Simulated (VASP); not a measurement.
Write the native input for VASP 6.6.1 that does the following.

| Property | Result |
| --- | --- |
| Task | electric field gradients |
| Functional | LDA |
| Potentials or basis | VASP PAW LDA potentials, release 64 (Hf_pv, H) |
| Cutoff | 520 eV |
| k mesh | 12 × 12 × 12 |
| Occupations | fermi-dirac, width 0.03 eV |
| Spin | no spin polarisation |
| Dipole correction | no |
| Further INCAR settings | ALGO = Normal; EDIFF = 1e-08; NBANDS = 13 |

The structure of HfH2 lies in POSCAR:

```
HfH2
1.0
   -1.7618842032      1.7618842032      2.2091940800
    1.7618842032     -1.7618842032      2.2091940800
    1.7618842032      1.7618842032     -2.2091940800
Hf H
1 2
Direct
    0.0000000000      0.0000000000      0.0000000000
    0.7500000000      0.2500000000      0.5000000000
    0.2500000000      0.7500000000      0.5000000000
```

The input as run:

INCAR

```
PREC     = Accurate       # precision mode
ENCUT    = 520            # plane-wave cutoff, eV
EDIFF    = 1E-8           # SCF threshold, eV
ISMEAR   = -1             # smearing method
SIGMA    = 0.03           # smearing width, eV
LREAL    = False          # projectors in reciprocal space
LASPH    = True           # aspherical terms in the spheres
NELM     = 60             # most SCF steps
ALGO     = Normal         # electronic algorithm
ISIF     = 2              # what is computed and relaxed
LWAVE    = False          # write WAVECAR
LCHARG   = False          # write CHGCAR
LEFG     = True         
NBANDS   = 13             # bands
```

KPOINTS

```
Automatic mesh
0
Gamma
  12 12 12
```

Potentials or basis: VASP PAW LDA potentials, release 64 (Hf_pv, H).

The run is started by

```sh
$ cat potpaw_LDA.64/Hf_pv/POTCAR potpaw_LDA.64/H/POTCAR > POTCAR
$ mpirun -np 1 vasp_std > vasp.out
```

It gave:

```yaml
Pressure: -13.3 GPa
Band_gap_on_the_k_mesh: zero (bands 6 and 7 overlap by 1.04 eV)
Largest_electric_field_gradient_by_atom: Hf -25.5; H -0.1 V/Å²
```

Caveat: the cell stands under tension; without QUAD_EFG the Cq values of the log hold for a quadrupole moment of 1 mb, not for the nuclei; spin-orbit coupling is left out, which moves the levels of the heavy elements.

It took 35 s on 1 thread of Intel(R) Xeon(R) Platinum 8488C (Sapphire Rapids), with other jobs on the host, peak memory 0.18 GiB.
